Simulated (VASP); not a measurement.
Write the native input for VASP 6.6.1 that does the following.

```yaml
Task: single point
Functional: PBE
Potentials_or_basis: VASP PAW PBE potentials, release 64 (Cd)
Cutoff: 520 eV
k_mesh: 10 × 10 × 3
Occupations: fermi-dirac, width 0.05 eV
Spin: no spin polarisation
Dipole_correction: no
Further_INCAR_settings: ALGO = Normal; EDIFF = 1e-07; NBANDS = 32
```

The structure of Cd lies in POSCAR:

```
Cd
1.0
    3.0512643016      0.0000000000      0.0000000000
   -1.5256321508      2.6424723989      0.0000000000
    0.0000000000      0.0000000000     10.2897637740
Cd
4
Direct
    0.6666666667      0.3333333333      0.7500000000
    0.0000000000      0.0000000000      0.5000000000
    0.3333333333      0.6666666667      0.2500000000
    0.0000000000      0.0000000000      0.0000000000
```

The input as run:

INCAR

```
ALGO = Normal
EDIFF = 1E-7
ENCUT = 520
GGA = PE
ISIF = 2
ISMEAR = -1
LASPH = True
LCHARG = True
LELF = True
LREAL = False
LVHAR = True
LWAVE = False
NBANDS = 32
NELM = 60
PREC = Accurate
SIGMA = 0.05
```

KPOINTS

```
k-points
0
Gamma
  10 10 3
```

Potentials or basis: VASP PAW PBE potentials, release 64 (Cd).

Run with:

```sh
$ cat potpaw_PBE.64/Cd/POTCAR > POTCAR
$ mpirun -np 1 vasp_std > vasp.out
```

Results of the run:

```json
{
  "Pressure": "5.7 GPa",
  "Band gap on the k mesh": "zero (bands 24 and 25 overlap by 2.54 eV)"
}
```

Caveat: the cell stands under pressure.

Run time: 97 s on 1 thread of Intel Xeon 8259CL, on a shared host, peak memory 0.22 GiB.
